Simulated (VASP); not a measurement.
# HfPb4O (P6/mmm) in VASP: notebook

HfPb4O is run at these levels: PBE; tasks: single point, relaxation of cell and atoms.

Everything below comes from runs of VASP 6.6.1. Logs are shortened: lines on timing, memory, paths and dates and some standing lists are left out, and cuts for length are marked.

**1. The cell of the first run**

Symmetry: P6/mmm, No. 191, hexagonal system. The conventional cell has a = 4.958 Å, b = 4.958 Å, c = 6.957 Å, α = 90.00°, β = 90.00°, γ = 120.00°. Within 4.2 Å of Hf (site symmetry 6/mmm) lie 12 Pb at 3.17 Å and 2 O at 3.48 Å. Pb (site symmetry 3m) has 4 Pb at 2.73 to 2.86 Å and 3 Hf at 3.17 Å and 3 O at 3.56 Å within 3.6 Å. O (site symmetry 6/mmm) has 2 Hf at 3.48 Å and 12 Pb at 3.56 Å within 4.6 Å.

The cell was generated, and may not be a known phase.

**2. Single point, PBE**

Contents of INCAR:

```
SYSTEM = HfPb4O
PREC = Accurate ; ENCUT = 520
EDIFF = 1E-7 ; ISMEAR = 0
SIGMA = 0.1 ; LREAL = .FALSE.
LASPH = .TRUE. ; NELM = 60
ALGO = Normal ; ISIF = 2
LWAVE = .FALSE. ; LCHARG = .FALSE.
GGA = PE ; NBANDS = 45
```

Contents of KPOINTS:

```
regular mesh
0
G
  6 6 4
  0 0 0
```

Contents of POSCAR:

```
HfPb4O
1.0
    4.9579283700      0.0000000000      0.0000000000
   -2.4789641900      4.2936919200      0.0000000000
    0.0000000000      0.0000000000      6.9567938500
Hf Pb O
1 4 1
Direct
    0.0000000000      0.0000000000      0.0000000000
    0.3333333300      0.6666666700      0.8041344900
    0.3333333300      0.6666666700      0.1958655100
    0.6666666700      0.3333333300      0.1958655100
    0.6666666700      0.3333333300      0.8041344900
    0.0000000000      0.0000000000      0.5000000000
```

Potentials or basis: VASP PAW PBE potentials, release 64 (Hf_pv, Pb_d, O).

Run with:

```
$ cat potpaw_PBE.64/Hf_pv/POTCAR potpaw_PBE.64/Pb_d/POTCAR potpaw_PBE.64/O/POTCAR > POTCAR
$ mpirun -np 1 vasp_std > vasp.out
```

OUTCAR:

```text
SYSTEM = HfPb4O
   PREC = Accurate
   ENCUT = 520
   EDIFF = 1E-7
   ISMEAR = 0
   LREAL = .FALSE.
   LASPH = .TRUE.
   NELM = 60
   ISIF = 2
   GGA = PE

 ion  position               nearest neighbor table
   1  0.000  0.000  0.000-   2 3.17   3 3.17   4 3.17   5 3.17   4 3.17   5 3.17   2 3.17   3 3.17
                             4 3.17   5 3.17   2 3.17   3 3.17
   2  0.333  0.667  0.804-   3 2.73   5 2.86   5 2.86   5 2.86   1 3.17   1 3.17   1 3.17   4 3.95
                             4 3.95   4 3.95
   3  0.333  0.667  0.196-   2 2.73   4 2.86   4 2.86   4 2.86   1 3.17   1 3.17   1 3.17   5 3.95
                             5 3.95   5 3.95
   4  0.667  0.333  0.196-   5 2.73   3 2.86   3 2.86   3 2.86   1 3.17   1 3.17   1 3.17   2 3.95
                             2 3.95   2 3.95
   5  0.667  0.333  0.804-   4 2.73   2 2.86   2 2.86   2 2.86   1 3.17   1 3.17   1 3.17   3 3.95
                             3 3.95   3 3.95
   6  0.000  0.000  0.500-

  LATTYP: Found a hexagonal cell.
 ALAT       =     4.9579283700
 C/A-ratio  =     1.4031654616

  Lattice vectors:

 A1 = (   4.9579283700,   0.0000000000,   0.0000000000)
 A2 = (  -2.4789641900,   4.2936919200,   0.0000000000)
 A3 = (   0.0000000000,   0.0000000000,   6.9567938500)

Analysis of symmetry for initial positions (statically):
=====================================================================
 Subroutine PRICEL returns:
 Original cell was already a primitive cell.

 Routine SETGRP: Setting up the symmetry group for a
 hexagonal supercell.

 Subroutine GETGRP returns: Found 24 space group operations
 (whereof 24 operations were pure point group operations)
 out of a pool of 24 trial point group operations.

The static configuration has the point symmetry D_6h.

Analysis of symmetry for dynamics (positions and initial velocities):
=====================================================================
 Subroutine PRICEL returns:
 Original cell was already a primitive cell.

 Routine SETGRP: Setting up the symmetry group for a
 hexagonal supercell.

 Subroutine GETGRP returns: Found 24 space group operations
 (whereof 24 operations were pure point group operations)
 out of a pool of 24 trial point group operations.

The dynamic configuration has the point symmetry D_6h.

 Subroutine INISYM returns: Found 24 space group operations
 (whereof 24 operations are pure point group operations),
 and found     1 'primitive' translations

----------------------------------------------------------------------------------------

                                     Primitive cell

  volume of cell :     148.0950

  direct lattice vectors                    reciprocal lattice vectors
     4.957928370  0.000000000  0.000000000     0.201697146  0.116449901  0.000000000
    -2.478964190  4.293691920  0.000000000     0.000000000  0.232899802  0.000000000
     0.000000000  0.000000000  6.956793850     0.000000000  0.000000000  0.143744377

  length of vectors
     4.957928370  4.957928374  6.956793850     0.232899803  0.232899802  0.143744377

  position of ions in fractional coordinates (direct lattice)
     0.000000000  0.000000000  0.000000000
     0.333333330  0.666666670  0.804134490
     0.333333330  0.666666670  0.195865510
     0.666666670  0.333333330  0.195865510
     0.666666670  0.333333330  0.804134490
     0.000000000  0.000000000  0.500000000

  ion indices of the primitive-cell ions
   primitive index   ion index
                 1           1
                 2           2
                 3           3
                 4           4
                 5           5
                 6           6

----------------------------------------------------------------------------------------

 KPOINTS: regular mesh

Automatic generation of k-mesh.
 Grid dimensions read from file:
 generate k-points for:    6    6    4

 Generating k-lattice:

  Cartesian coordinates                     Fractional coordinates (reciprocal lattice)
     0.033616191  0.019408317  0.000000000     0.166666667  0.000000000  0.000000000
     0.000000000  0.038816634  0.000000000     0.000000000  0.166666667  0.000000000
     0.000000000  0.000000000  0.035936094     0.000000000  0.000000000  0.250000000

  Length of vectors
     0.038816634  0.038816634  0.035936094

  Shift w.r.t. Gamma in fractional coordinates (k-lattice)
     0.000000000  0.000000000  0.000000000

 Subroutine IBZKPT returns following result:
 ===========================================

 Found     21 irreducible k-points:

 Following reciprocal coordinates:
            Coordinates               Weight
  0.000000  0.000000  0.000000      1.000000
  0.166667  0.000000  0.000000      6.000000
  0.333333  0.000000  0.000000      6.000000
  0.500000  0.000000  0.000000      3.000000
  0.166667  0.166667  0.000000      6.000000
  0.333333  0.166667  0.000000     12.000000
[... 13 lines left out ...]
  0.333333  0.166667  0.500000     12.000000
  0.333333  0.333333  0.500000      2.000000
   k-points           NKPTS =     21   k-points in BZ     NKDIM =     21   number of bands    NBANDS=     45
   number of dos      NEDOS =    301   number of ions     NIONS =      6
   total plane-waves  NPLWV =  86400
   dimension x,y,z NGX =    40 NGY =   40 NGZ =   54
   dimension x,y,z NGXF=    80 NGYF=   80 NGZF=  108
   ions per type =               1   4   1
   NGX,Y,Z   is equivalent  to a cutoff of  13.41, 13.41, 12.90 a.u.
   NGXF,Y,Z  is equivalent  to a cutoff of  26.83, 26.83, 25.81 a.u.
 SYSTEM =  HfPb4O
   PREC   = accura    normal or accurate (medium, high low for compatibility)
   ISTART =      0    job   : 0-new  1-cont  2-samecut
   ICHARG =      2    charge: 1-file 2-atom 10-const
   ISPIN  =      1    spin polarized calculation?
   LNONCOLLINEAR =      F non collinear calculations
   LSORBIT =      F    spin-orbit coupling
   LASPH  =      T    aspherical Exc in radial PAW
   ENCUT  =  520.0 eV  38.22 Ry    6.18 a.u.   9.22  9.22 12.94*2*pi/ulx,y,z
   NELM   =     60;   NELMIN=  2; NELMDL= -5     # of ELM steps
   EDIFF  = 0.1E-06   stopping-criterion for ELM
   LREAL  =      F    real-space projection
   EDIFFG = 0.1E-05   stopping-criterion for IOM
   NSW    =      0    number of steps for IOM
   IBRION =     -1    ionic relax: 0-MD 1-quasi-New 2-CG
   NFREE  =      0    steps in history (QN), initial steepest desc. (CG)
   ISIF   =      2    stress and relaxation
   ISYM   =      2    0-nonsym 1-usesym 2-fastsym
   POTIM  = 0.5000    time-step for ionic-motion
   TEBEG  =    0.0;   TEEND  =   0.0 temperature during run
   PSTRESS=    0.0 pullay stress
   NELECT =      72.0000    total number of electrons
   NUPDOWN=      -1.0000    fix difference up-down
   EMIN   =  10.00;   EMAX   =-10.00  energy-range for DOS
   EFERMI =   0.00;   METHOD = LEGACY
   ISMEAR =     0;   SIGMA  =   0.10  broadening in eV -4-tet -1-fermi 0-gaus
   EFERMI_NEDOS =   21; number of points for ismear=-14 and -15
   IALGO  =     38    algorithm
   IMIX   =      4    mixing-type and parameters
     AMIX     =   0.40;   BMIX     =  1.00
     AMIX_MAG =   1.60;   BMIX_MAG =  1.00
  volume/ion in A,a.u.               =      24.68       166.57
  Fermi-wavevector in a.u.,A,eV,Ry     =   1.287278  2.432602 22.545995  1.657084
  Thomas-Fermi vector in A             =   2.419302
   LORBIT       =      0    0 simple, 1 ext, 2 COOP (PROOUT), +10 PAW based schemes
   GGA     = PE    functional components
   LHFCALC =     F    Hartree Fock is set to
   AEXX    =    0.0000 exact exchange contribution
   IVDW    =     0    specifies the selected vdW correction
   LEPSILON=     F    determine dielectric tensor
   LRPA    =     F    only Hartree local field effects (RPA)
 non-spin polarized calculation
 Gauss-broadening in eV      SIGMA  =   0.10
  energy-cutoff  :      520.00
  volume of cell :      148.09
 maximum number of plane-waves:      4004
 NGX is ok and might be reduce to    40

 number of electron      72.0000004 magnetization

 Free energy of the ion-electron system (eV)
  ---------------------------------------------------
  ext. energy  EPLUGINS =         0.00000000
  ---------------------------------------------------
  free energy    TOTEN  =       -23.13837693 eV

  energy without entropy =      -23.10588428  energy(sigma->0) =      -23.12213060

 E-fermi :   6.4373     XC(G=0): -10.2756

 val. band max:        6.4277245562   @ k =   0.3333   0.1667   0.0000
 cond. band min:       6.4613554204   @ k =   0.0000   0.0000   0.2500
 fundamental gap:      0.0336308641
 Fermi energy:         6.4372852574

 k-point     1 :       0.0000    0.0000    0.0000
  band No.  band energies     occupation
      1     -25.2107      2.00000
      2     -25.0313      2.00000
      3     -25.0313      2.00000
      4     -11.5067      2.00000
      5     -11.1098      2.00000
      6     -11.1098      2.00000
[... 37 lines left out ...]
     44      10.0251      0.00000
     45      10.1371      0.00000

 k-point     2 :       0.1667    0.0000    0.0000
  band No.  band energies     occupation
      1     -25.2105      2.00000
      2     -25.0327      2.00000
      3     -25.0315      2.00000
      4     -11.4914      2.00000
      5     -11.1594      2.00000
      6     -11.1174      2.00000
[... 37 lines left out ...]
     44      10.4485      0.00000
     45      10.7559      0.00000

 k-point     3 :       0.3333    0.0000    0.0000
  band No.  band energies     occupation
      1     -25.2099      2.00000
      2     -25.0355      2.00000
      3     -25.0321      2.00000
      4     -11.4505      2.00000
      5     -11.2760      2.00000
      6     -11.1417      2.00000
[... 853 lines left out ...]
     44      10.5696      0.00000
     45      10.9963      0.00000

 k-point    21 :       0.3333    0.3333    0.5000
  band No.  band energies     occupation
      1     -25.2096      2.00000
      2     -25.0349      2.00000
      3     -25.0349      2.00000
      4     -11.3515      2.00000
      5     -11.3515      2.00000
      6     -11.2910      2.00000
[... 37 lines left out ...]
     44      10.6387      0.00000
     45      10.6387      0.00000

------------------------ aborting loop because EDIFF is reached ----------------------------------------

  FORCE on cell =-STRESS in cart. coord.  units (eV):
  Direction    XX          YY          ZZ          XY          YZ          ZX
  --------------------------------------------------------------------------------------
  -------------------------------------------------------------------------------------
  Total       14.8321538     14.8321539     11.7023294     -0.0000000     -0.0000000     -0.0000000
  in kB      160.4628649    160.4628650    126.6026041     -0.0000002     -0.0000000     -0.0000000
  external PRESSURE =     149.1761113 kB  Pullay stress =       0.0000000 kB

 VOLUME and BASIS-vectors are now :
 -----------------------------------------------------------------------------
  energy-cutoff  :      520.00
  volume of cell :      148.09
      direct lattice vectors                 reciprocal lattice vectors
     4.957928370  0.000000000  0.000000000     0.201697146  0.116449901  0.000000000
    -2.478964190  4.293691920  0.000000000     0.000000000  0.232899802  0.000000000
     0.000000000  0.000000000  6.956793850     0.000000000  0.000000000  0.143744377

 POSITION                                       TOTAL-FORCE (eV/Angst)
 -----------------------------------------------------------------------------------
      0.00000      0.00000      0.00000        -0.000000      0.000000      0.000000
     -0.00000      2.86246      5.59420         0.000000      0.000000     -3.639395
     -0.00000      2.86246      1.36260         0.000000      0.000000      3.639395
      2.47896      1.43123      1.36260        -0.000000     -0.000000      3.639395
      2.47896      1.43123      5.59420        -0.000000     -0.000000     -3.639395
      0.00000      0.00000      3.47840        -0.000000      0.000000      0.000000
 -----------------------------------------------------------------------------------
    total drift:                                0.000000     -0.000000      0.000000

  FREE ENERGIE OF THE ION-ELECTRON SYSTEM (eV)
  ---------------------------------------------------
  free  energy   TOTEN  =       -23.1383769274 eV

  energy  without entropy=      -23.1058842781  energy(sigma->0) =      -23.12213060
```

Wall time 96 s (1 thread of Intel Xeon 6975P-C (Granite Rapids), shared host); peak memory 0.35 GiB.

What came out:

```yaml
Free_energy: -23.1384 eV
Pressure: 14.9 GPa
Largest_force: 3.639 eV/Å
Band_gap_on_the_k_mesh: zero (bands 36 and 37 overlap by 0.78 eV)
```

Forces in eV/Å, atoms in the order of the input:
```
Hf   0.000  0.000  0.000
Pb   0.000  0.000 -3.639
Pb   0.000  0.000  3.639
Pb   0.000  0.000  3.639
Pb   0.000  0.000 -3.639
O    0.000  0.000  0.000
```

Caveat: the cell stands under pressure; spin-orbit coupling is left out, which moves the levels of the heavy elements; forces of over 1 eV/Å act on the atoms, so gaps and moduli don't describe the material at rest.

[end of part 1 of 2]

The gap in the log of VASP goes by the Fermi energy; the results here count the filled bands.